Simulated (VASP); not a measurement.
Write the native input for VASP 6.6.1 that does the following.

| Property | Result |
| --- | --- |
| Task | single point |
| Functional | LDA |
| Potentials or basis | VASP PAW LDA potentials, release 64 (Ga_d) |
| Cutoff | 520 eV |
| k mesh | 12 × 12 × 10 |
| Occupations | fermi-dirac, width 0.08 eV |
| Spin | no spin polarisation |
| Dipole correction | no |
| Further INCAR settings | ALGO = Normal; EDIFF = 1e-06; NBANDS = 20 |

The structure of Ga lies in POSCAR:

```
Ga
1.0
    1.4402681632     -4.0377172988      0.0000000000
    1.4402681632      4.0377172988      0.0000000000
    0.0000000000      0.0000000000      3.1487241912
Ga
2
Direct
    0.8670000000      0.1330000000      0.2500000000
    0.1330000000      0.8670000000      0.7500000000
```

The input as run:

INCAR

```
PREC = Accurate
ENCUT = 520
EDIFF = 1E-6
ISMEAR = -1
SIGMA = 0.08
LREAL = F
LASPH = T
NELM = 80
ALGO = Normal
ISIF = 2
LWAVE = F
LCHARG = T
LELF = T
LVHAR = T
NBANDS = 20
```

KPOINTS

```
regular mesh
0
Gamma
  12 12 10
```

Potentials or basis: VASP PAW LDA potentials, release 64 (Ga_d).

Launch:

```console
$ cat potpaw_LDA.64/Ga_d/POTCAR > POTCAR
$ mpirun -np 1 vasp_std > vasp.out
```

It gave:

- Pressure: -2.9 GPa
- Largest force: 0.191 eV/Å
- Band gap on the k mesh: zero (bands 13 and 14 overlap by 9.46 eV)

It took 100 s on 1 thread of Intel(R) Xeon(R) Platinum 8259CL CPU @ 2.50GHz (Skylake/Cascade Lake), with other jobs on the host, peak memory 0.26 GiB.
